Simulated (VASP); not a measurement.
Be3PdCl3, 7 atoms in the cell. Symmetry: Pm-3m, No. 221, cubic system. The conventional cell has a = 4.755 Å, b = 4.755 Å, c = 4.755 Å, α = 90.00°, β = 90.00°, γ = 90.00°. Be (site symmetry 4/mmm) has 2 Pd at 2.38 Å and 4 Cl at 2.38 Å within 3.1 Å. Within 3.1 Å of Pd (site symmetry m-3m) lie 6 Be at 2.38 Å. Cl (site symmetry 4/mmm) has 4 Be at 2.38 Å within 3.1 Å. 

```yaml
Program: VASP 6.6.1
Task: single point
Functional: PBE
Potentials_or_basis: VASP PAW PBE potentials, release 64 (Be, Pd, Cl)
Cutoff: 600 eV
k_mesh: 8 × 8 × 8
Occupations: gaussian, width 0.1 eV
Spin: no spin polarisation
Dipole_correction: no
Further_INCAR_settings: ALGO = Normal; EDIFF = 1e-06; NBANDS = 28
```

Potentials or basis: VASP PAW PBE potentials, release 64 (Be, Pd, Cl).

Command:

```bash
$ cat potpaw_PBE.64/Be/POTCAR potpaw_PBE.64/Pd/POTCAR potpaw_PBE.64/Cl/POTCAR > POTCAR
$ mpirun -np 1 vasp_std > vasp.out
```

Hardware: 1 thread of Intel(R) Xeon(R) 6975P-C (Granite Rapids) (shared host).

Q: How long does it take, and how much memory?

A: It took 54 s on 1 thread of Intel(R) Xeon(R) 6975P-C (Granite Rapids), on a shared host, peak memory 0.31 GiB. Counts: scf iterations 13, k points 35.
